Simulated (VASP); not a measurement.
Runs of VASP 6.6.1 on Pd. The structure is that of space group Fm-3m (No. 225), or close to it. The cells are those of the table. 

```tsv
task	level	spin	cell	gap on the mesh (eV)	pressure (GPa)
single point	PBEsol	collinear	a = 2.741 Å, angles 60.0°, 1 atom	none	(a)
single point	revPBE	off	a = 2.695 Å, angles 60.0°, 1 atom	none	26.2
relaxation of cell and atoms	PBEsol	off	relaxed from a = 2.743 Å, angles 60.0°, 1 atom	none	0.0
single point	PBEsol+D3(BJ)	off	a = 2.490 Å, angles 60.0°, 1 atom	none	113.0
```

Alike in all rows: potentials or basis VASP PAW PBE potentials, release 64 (Pd); k mesh 19 × 19 × 19; smearing fermi-dirac 0.05 eV.

Task: Estimate the missing entries.

Result: (a) -0.3.

Caveats: the PAW data sets were made with another functional, which shifts forces and pressure a little; the cell stands under pressure (at least some runs); three body term missing (at least some runs).

A k mesh can miss the band edges, and the runs leave out spin-orbit coupling on Pd.

A gap of «none» marks levels without a gap at the run's occupations.

Wall time of the runs: PBEsol+D3(BJ) single point, 18 s; revPBE single point, 18 s; PBEsol cell relaxation, 35 s; PBEsol single point, 2.1 min. They ran on one MPI rank of Intel Xeon 8481C. Launch command: `mpirun -np 1 vasp_std > vasp.out`. This isn't a like-for-like benchmark. The hosts were shared with other jobs.
